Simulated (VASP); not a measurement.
A run of VASP 6.6.1:

File INCAR:

```
SYSTEM = F
PREC = Accurate
ENCUT = 600
EDIFF = 1E-7
ISMEAR = -1
SIGMA = 0.05
LREAL = .False.
LASPH = .True.
NELM = 120
ALGO = Normal
ISIF = 3
LWAVE = .False.
LCHARG = .False.
GGA = CA
IBRION = 2
NSW = 32
EDIFFG = -0.005
PSTRESS = 430.0
GGA_COMPAT = .False.
NELMIN = 4
```

File KPOINTS:

```
Automatic mesh
0
Gamma
  20 20 20
  0 0 0
```

File POSCAR:

```
F
1.0
   -1.1861181038      1.1861181038      1.1861181038
    1.1861181038     -1.1861181038      1.1861181038
    1.1861181038      1.1861181038     -1.1861181038
F
1
Direct
    0.0000000000      0.0000000000      0.0000000000
```

Potentials or basis: VASP PAW LDA potentials, release 64 (F).

The run is started by

```console
$ cat potpaw_LDA.64/F/POTCAR > POTCAR
$ mpirun -np 1 vasp_std > vasp.out
```

Hardware: 1 thread of Intel Xeon 8481C, on a shared host.

How long does it take, and how much memory?

Run time: 10 s on 1 thread of Intel Xeon 8481C, on a shared host, peak memory 0.11 GiB. Counts: scf iterations 19, k points 256, ion steps 3.
